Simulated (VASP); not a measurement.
Set up this calculation in VASP 6.6.1, as the native input.

```yaml
Task: single point
Functional: PBEsol
Potentials_or_basis: VASP PAW PBE potentials, release 64 (Cr_pv)
Cutoff: 520 eV
k_mesh: 2 × 2 × 2
Occupations: fermi-dirac, width 0.24 eV
Spin: no spin polarisation
Dipole_correction: no
Further_INCAR_settings: LREAL = Auto; ALGO = Normal; EDIFF = 1e-06; NBANDS = 110
```

The structure of Cr lies in POSCAR:

```
Cr
1.0
    5.6944480000      0.0000000000      0.0000000000
    0.0000000000      5.6944480000      0.0000000000
    0.0000000000      0.0000000000      5.6944480000
Cr
16
Direct
   -0.0666789828      0.0484507015     -0.0682594696
    0.4358631425      0.0274477877     -0.1288272366
   -0.0409872915      0.5222104056     -0.1044350567
   -0.0288877868      0.0549833803      0.4128934007
    0.2363179012      0.2861910408      0.1356584519
    0.4074670627      0.5587723340     -0.1110028575
    0.4655587337      0.0545970391      0.3848836621
    0.7331351520      0.2759354375      0.1411199119
   -0.0428663147      0.5330806428      0.3996348724
    0.1979471935      0.8023429137      0.1628603861
    0.1753637929      0.2904407943      0.6484561805
    0.4484894761      0.5519059969      0.3829870779
    0.7224405245      0.7596170867      0.1392584496
    0.7125888234      0.3291802823      0.6593264176
    0.1917481730      0.8178492454      0.6490181313
    0.7535058710      0.7564034301      0.6132288854
```

These files were run (other wordings do the same):

INCAR

```
PREC = Accurate
ENCUT = 520
EDIFF = 1E-6
ISMEAR = -1
SIGMA = 0.24
LREAL = Auto
LASPH = T
NELM = 80
ALGO = Normal
ISIF = 2
LWAVE = F
LCHARG = F
GGA = PS
NBANDS = 110
```

KPOINTS

```
regular mesh
0
Gamma
  2 2 2
```

Potentials or basis: VASP PAW PBE potentials, release 64 (Cr_pv).

Command:

```bash
$ cat potpaw_PBE.64/Cr_pv/POTCAR > POTCAR
$ mpirun -np 1 vasp_std > vasp.out
```

Results of the run:

The pressure is -1.3 GPa. The largest force is 4.060 eV/Å and the band gap on the k mesh is zero (bands 96 and 97 overlap by 0.17 eV).

Caveat: the k points lie up to 0.55 Å⁻¹ apart; the atoms stand as in a frame of molecular dynamics; the PAW data sets were made with another functional, which shifts forces and pressure a little; the run has no spin polarisation.

Run time: 5.5 min on 1 thread of Intel(R) Xeon(R) Platinum 8559C (Emerald Rapids), with other jobs on the host, peak memory 0.31 GiB.
